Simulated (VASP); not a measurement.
# Sb2S5 (R-3m) in VASP: single point with PBE

Aim: the single point of Sb2S5 with PBE.

All numbers are computed with VASP 6.6.1; they aren't measurements. Logs are shortened: lines on timing, memory, paths and dates and some standing lists are left out, and cuts for length are marked.

### Step 1. The cell of the first run

It takes space group R-3m (No. 166, trigonal). The conventional cell has a = 3.971 Å, b = 3.971 Å, c = 34.006 Å, α = 90.00°, β = 90.00°, γ = 120.00°. Within 3.5 Å of Sb (site symmetry 3m) lie 6 S at 2.67 to 2.78 Å. Within 3.8 Å of S (site symmetry 3m) lie 9 S at 2.69 to 3.73 Å and 3 Sb at 2.78 Å. S (site symmetry 3m) has 3 Sb at 2.67 Å and 3 S at 3.50 Å within 3.5 Å. S (site symmetry -3m) has 6 S at 2.69 Å within 3.5 Å.

The cell was generated, and may not be a known phase.

### Step 2. Single point, PBE

Input file INCAR:

```
SYSTEM = Sb2S5
ALGO = Normal
EDIFF = 1E-6
ENCUT = 500
GGA = PE
GGA_COMPAT = .False.
ISIF = 2
ISMEAR = 0
LASPH = .True.
LCHARG = .True.
LELF = .True.
LREAL = .False.
LVHAR = .True.
LWAVE = .False.
NBANDS = 29
NELM = 120
PREC = Accurate
SIGMA = 0.15
```

Input file KPOINTS:

```
k-points
0
Gamma
  3 3 3
  0 0 0
```

Input file POSCAR:

```
Sb2S5
1.0
    1.9854318109      1.1462895925     11.3354090904
   -1.9854318109      1.1462895925     11.3354090904
    0.0000000000     -2.2925791790     11.3354090910
Sb S
2 5
Direct
    0.0789485933      0.0789485933      0.0789485933
    0.9210514067      0.9210514067      0.9210514067
    0.2080279469      0.2080279469      0.2080279469
    0.7919720531      0.7919720531      0.7919720531
    0.3721353348      0.3721353348      0.3721353348
    0.6278646652      0.6278646652      0.6278646652
    0.5000000000      0.5000000000      0.5000000000
```

Potentials or basis: VASP PAW PBE potentials, release 64 (Sb, S).

Started as:

```console
> cat potpaw_PBE.64/Sb/POTCAR potpaw_PBE.64/S/POTCAR > POTCAR
> mpirun -np 1 vasp_std > vasp.out
```

OUTCAR:

```text
SYSTEM = Sb2S5
   EDIFF = 1E-6
   ENCUT = 500
   GGA = PE
   ISIF = 2
   ISMEAR = 0
   LASPH = .True.
   LREAL = .False.
   NELM = 120
   PREC = Accurate

 ion  position               nearest neighbor table
   1  0.079  0.079  0.079-   5 2.67   5 2.67   5 2.67   4 2.78   4 2.78   4 2.78
   2  0.921  0.921  0.921-   6 2.67   6 2.67   6 2.67   3 2.78   3 2.78   3 2.78
   3  0.208  0.208  0.208-   7 2.69   7 2.69   7 2.69   2 2.78   2 2.78   2 2.78
   4  0.792  0.792  0.792-   7 2.69   7 2.69   7 2.69   1 2.78   1 2.78   1 2.78
   5  0.372  0.372  0.372-   1 2.67   1 2.67   1 2.67
   6  0.628  0.628  0.628-   2 2.67   2 2.67   2 2.67
   7  0.500  0.500  0.500-   3 2.69   3 2.69   4 2.69   4 2.69   3 2.69   4 2.69

  LATTYP: Found a trigonal (rhomboedric) cell.
 ALAT       =    11.5649219000
 COS(alpha) =     0.9410539730

  Lattice vectors:

 A1 = (   1.9854318109,   1.1462895925,  11.3354090904)
 A2 = (  -1.9854318109,   1.1462895925,  11.3354090904)
 A3 = (   0.0000000000,  -2.2925791790,  11.3354090910)

Analysis of symmetry for initial positions (statically):
=====================================================================
 Subroutine PRICEL returns:
 Original cell was already a primitive cell.

 Routine SETGRP: Setting up the symmetry group for a
 trigonal (rhombohedral) supercell.

 Subroutine GETGRP returns: Found 12 space group operations
 (whereof 12 operations were pure point group operations)
 out of a pool of 12 trial point group operations.

The static configuration has the point symmetry D_3d.

Analysis of symmetry for dynamics (positions and initial velocities):
=====================================================================
 Subroutine PRICEL returns:
 Original cell was already a primitive cell.

 Routine SETGRP: Setting up the symmetry group for a
 trigonal (rhombohedral) supercell.

 Subroutine GETGRP returns: Found 12 space group operations
 (whereof 12 operations were pure point group operations)
 out of a pool of 12 trial point group operations.

The dynamic configuration has the point symmetry D_3d.

 Subroutine INISYM returns: Found 12 space group operations
 (whereof 12 operations are pure point group operations),
 and found     1 'primitive' translations

----------------------------------------------------------------------------------------

                                     Primitive cell

  volume of cell :     154.7882

  direct lattice vectors                    reciprocal lattice vectors
     1.985431811  1.146289593 11.335409090     0.251834385  0.145396650  0.029406379
    -1.985431811  1.146289593 11.335409090    -0.251834385  0.145396650  0.029406379
     0.000000000 -2.292579179 11.335409091     0.000000000 -0.290793300  0.029406379

  length of vectors
    11.564921900 11.564921900 11.564921900     0.292276374  0.292276374  0.292276374

  position of ions in fractional coordinates (direct lattice)
     0.078948593  0.078948593  0.078948593
     0.921051407  0.921051407  0.921051407
     0.208027947  0.208027947  0.208027947
     0.791972053  0.791972053  0.791972053
     0.372135335  0.372135335  0.372135335
     0.627864665  0.627864665  0.627864665
     0.500000000  0.500000000  0.500000000

  ion indices of the primitive-cell ions
   primitive index   ion index
                 1           1
                 2           2
                 3           3
                 4           4
                 5           5
                 6           6
                 7           7

----------------------------------------------------------------------------------------

 KPOINTS: k-points

Automatic generation of k-mesh.
 Grid dimensions read from file:
 generate k-points for:    3    3    3

 Generating k-lattice:

  Cartesian coordinates                     Fractional coordinates (reciprocal lattice)
     0.083944795  0.048465550  0.009802126     0.333333333  0.000000000  0.000000000
    -0.083944795  0.048465550  0.009802126     0.000000000  0.333333333  0.000000000
     0.000000000 -0.096931100  0.009802126     0.000000000  0.000000000  0.333333333

  Length of vectors
     0.097425458  0.097425458  0.097425458

  Shift w.r.t. Gamma in fractional coordinates (k-lattice)
     0.000000000  0.000000000  0.000000000

 Subroutine IBZKPT returns following result:
 ===========================================

 Found      6 irreducible k-points:

 Following reciprocal coordinates:
            Coordinates               Weight
  0.000000  0.000000  0.000000      1.000000
  0.333333 -0.000000  0.000000      6.000000
  0.333333  0.333333  0.000000      6.000000
 -0.333333  0.333333  0.000000      6.000000
  0.333333  0.333333  0.333333      2.000000
 -0.333333  0.333333  0.333333      6.000000
   k-points           NKPTS =      6   k-points in BZ     NKDIM =      6   number of bands    NBANDS=     29
   number of dos      NEDOS =    301   number of ions     NIONS =      7
   total plane-waves  NPLWV = 592704
   dimension x,y,z NGX =    84 NGY =   84 NGZ =   84
   dimension x,y,z NGXF=   168 NGYF=  168 NGZF=  168
   ions per type =               2   5
   NGX,Y,Z   is equivalent  to a cutoff of  12.08, 12.08, 12.08 a.u.
   NGXF,Y,Z  is equivalent  to a cutoff of  24.15, 24.15, 24.15 a.u.
 SYSTEM =  Sb2S5
   PREC   = accura    normal or accurate (medium, high low for compatibility)
   ISTART =      0    job   : 0-new  1-cont  2-samecut
   ICHARG =      2    charge: 1-file 2-atom 10-const
   ISPIN  =      1    spin polarized calculation?
   LNONCOLLINEAR =      F non collinear calculations
   LSORBIT =      F    spin-orbit coupling
   LASPH  =      T    aspherical Exc in radial PAW
   ENCUT  =  500.0 eV  36.75 Ry    6.06 a.u.  21.09 21.09 21.09*2*pi/ulx,y,z
   NELM   =    120;   NELMIN=  2; NELMDL= -5     # of ELM steps
   EDIFF  = 0.1E-05   stopping-criterion for ELM
   LREAL  =      F    real-space projection
   EDIFFG = 0.1E-04   stopping-criterion for IOM
   NSW    =      0    number of steps for IOM
   IBRION =     -1    ionic relax: 0-MD 1-quasi-New 2-CG
   NFREE  =      0    steps in history (QN), initial steepest desc. (CG)
   ISIF   =      2    stress and relaxation
   ISYM   =      2    0-nonsym 1-usesym 2-fastsym
   POTIM  = 0.5000    time-step for ionic-motion
   TEBEG  =    0.0;   TEEND  =   0.0 temperature during run
   PSTRESS=    0.0 pullay stress
   NELECT =      40.0000    total number of electrons
   NUPDOWN=      -1.0000    fix difference up-down
   EMIN   =  10.00;   EMAX   =-10.00  energy-range for DOS
   EFERMI =   0.00;   METHOD = LEGACY
   ISMEAR =     0;   SIGMA  =   0.15  broadening in eV -4-tet -1-fermi 0-gaus
   EFERMI_NEDOS =   21; number of points for ismear=-14 and -15
   IALGO  =     38    algorithm
   IMIX   =      4    mixing-type and parameters
     AMIX     =   0.40;   BMIX     =  1.00
     AMIX_MAG =   1.60;   BMIX_MAG =  1.00
  volume/ion in A,a.u.               =      22.11       149.22
  Fermi-wavevector in a.u.,A,eV,Ry     =   1.042755  1.970521 14.794128  1.087338
  Thomas-Fermi vector in A             =   2.177434
   LORBIT       =      0    0 simple, 1 ext, 2 COOP (PROOUT), +10 PAW based schemes
   GGA     = PE    functional components
   LHFCALC =     F    Hartree Fock is set to
   AEXX    =    0.0000 exact exchange contribution
   IVDW    =     0    specifies the selected vdW correction
   LEPSILON=     F    determine dielectric tensor
   LRPA    =     F    only Hartree local field effects (RPA)
 non-spin polarized calculation
 Gauss-broadening in eV      SIGMA  =   0.15
  energy-cutoff  :      500.00
  volume of cell :      154.79
 maximum number of plane-waves:      3953
   NGX = 43   NGY = 43   NGZ = 43

 number of electron      39.9999999 magnetization

 Free energy of the ion-electron system (eV)
  ---------------------------------------------------
  ext. energy  EPLUGINS =         0.00000000
  ---------------------------------------------------
  free energy    TOTEN  =       -28.15976201 eV

  energy without entropy =      -28.09612657  energy(sigma->0) =      -28.12794429

 E-fermi :   6.1152     XC(G=0):  -9.7636

 val. band max:        6.0764461629   @ k =  -0.3333   0.3333   0.3333
 cond. band min:       6.2905754496   @ k =   0.3333   0.3333   0.0000
 fundamental gap:      0.2141292867
 Fermi energy:         6.1152138220

 k-point     1 :       0.0000    0.0000    0.0000
  band No.  band energies     occupation
      1      -9.3385      2.00000
      2      -8.3648      2.00000
      3      -7.8405      2.00000
      4      -6.6710      2.00000
      5      -4.8762      2.00000
      6      -1.2698      2.00000
[... 21 lines left out ...]
     28       8.7096      0.00000
     29      12.0172      0.00000

 k-point     2 :       0.3333   -0.0000    0.0000
  band No.  band energies     occupation
      1      -8.3353      2.00000
      2      -7.4825      2.00000
      3      -7.0861      2.00000
      4      -6.4664      2.00000
      5      -5.5890      2.00000
      6      -2.8499      2.00000
[... 21 lines left out ...]
     28      10.1024      0.00000
     29      10.5421      0.00000

 k-point     3 :       0.3333    0.3333    0.0000
  band No.  band energies     occupation
      1      -8.3303      2.00000
      2      -7.5373      2.00000
      3      -6.9691      2.00000
      4      -6.5510      2.00000
      5      -5.5721      2.00000
      6      -2.7977      2.00000
[... 21 lines left out ...]
     28      10.2039      0.00000
     29      10.2560      0.00000

 k-point     4 :      -0.3333    0.3333    0.0000
  band No.  band energies     occupation
      1      -6.8526      2.00000
      2      -6.8526      2.00000
      3      -6.7755      2.00000
      4      -6.4845      2.00000
      5      -6.4503      2.00000
      6      -3.7748      2.00000
[... 21 lines left out ...]
     28      10.5187      0.00000
     29      11.7656      0.00000

 k-point     5 :       0.3333    0.3333    0.3333
  band No.  band energies     occupation
      1      -9.3253      2.00000
      2      -8.4752      2.00000
      3      -7.6253      2.00000
      4      -6.8440      2.00000
      5      -4.7930      2.00000
      6      -1.5033      2.00000
[... 21 lines left out ...]
     28       8.5403      0.00000
     29      11.9101      0.00000

 k-point     6 :      -0.3333    0.3333    0.3333
  band No.  band energies     occupation
      1      -8.3247      2.00000
      2      -7.5733      2.00000
      3      -6.8987      2.00000
      4      -6.5849      2.00000
      5      -5.5818      2.00000
      6      -2.8008      2.00000
[... 21 lines left out ...]
     28      10.0330      0.00000
     29      10.5907      0.00000

------------------------ aborting loop because EDIFF is reached ----------------------------------------

  FORCE on cell =-STRESS in cart. coord.  units (eV):
  Direction    XX          YY          ZZ          XY          YZ          ZX
  --------------------------------------------------------------------------------------
  -------------------------------------------------------------------------------------
  Total       -0.1204788     -0.1204788      0.5234017     -0.0000000      0.0000000      0.0000000
  in kB       -1.2470487     -1.2470487      5.4176125     -0.0000000      0.0000000      0.0000000
  external PRESSURE =       0.9745051 kB  Pullay stress =       0.0000000 kB

 VOLUME and BASIS-vectors are now :
 -----------------------------------------------------------------------------
  energy-cutoff  :      500.00
  volume of cell :      154.79
      direct lattice vectors                 reciprocal lattice vectors
     1.985431811  1.146289593 11.335409090     0.251834385  0.145396650  0.029406379
    -1.985431811  1.146289593 11.335409090    -0.251834385  0.145396650  0.029406379
     0.000000000 -2.292579179 11.335409091     0.000000000 -0.290793300  0.029406379

 POSITION                                       TOTAL-FORCE (eV/Angst)
 -----------------------------------------------------------------------------------
      0.00000      0.00000      2.68474         0.000000      0.000000      0.019376
      0.00000      0.00000     31.32148         0.000000     -0.000000     -0.019376
      0.00000      0.00000      7.07425         0.000000      0.000000      0.014157
      0.00000      0.00000     26.93198         0.000000     -0.000000     -0.014157
      0.00000      0.00000     12.65492         0.000000      0.000000      0.040745
      0.00000      0.00000     21.35131         0.000000     -0.000000     -0.040745
      0.00000      0.00000     17.00311         0.000000     -0.000000     -0.000000
 -----------------------------------------------------------------------------------
    total drift:                                0.000000      0.000000     -0.000000

  FREE ENERGIE OF THE ION-ELECTRON SYSTEM (eV)
  ---------------------------------------------------
  free  energy   TOTEN  =       -28.1597620128 eV

  energy  without entropy=      -28.0961265723  energy(sigma->0) =      -28.12794429
```

It took 5 min on 1 thread of Intel Xeon 8481C, shared host; peak memory 0.99 GiB.

Results:

```
Free energy            : -28.1598 eV
Pressure               : 0.1 GPa
Largest force          : 0.041 eV/Å
Band gap on the k mesh : zero (bands 20 and 21 overlap by 1.26 eV)
```

Forces on the atoms (eV/Å):
```
Sb   0.000  0.000  0.019
Sb   0.000  0.000 -0.019
S    0.000  0.000  0.014
S    0.000  0.000 -0.014
S    0.000  0.000  0.041
S    0.000  0.000 -0.041
S    0.000  0.000  0.000
```

Stress tensor (GPa, compression positive):
```
-0.12  0.00  0.00
 0.00 -0.12  0.00
 0.00  0.00  0.54
```

Levels at points of the mesh, in eV from the Fermi level:
| k point | band 18 | band 19 | band 20 | band 21 | band 22 | band 23 |
| --- | --- | --- | --- | --- | --- | --- |
| (0.00, 0.00, 0.00) | -1.56 | -1.25 | -0.91 | -0.91 | -0.24 | 0.74 |

Caveat: the k points lie up to 0.61 Å⁻¹ apart, too coarse for converged energies and pressures of a metal; spin-orbit coupling is left out, which moves the levels of the heavy elements.

The gap in the log of VASP goes by the Fermi energy; the results here count the filled bands.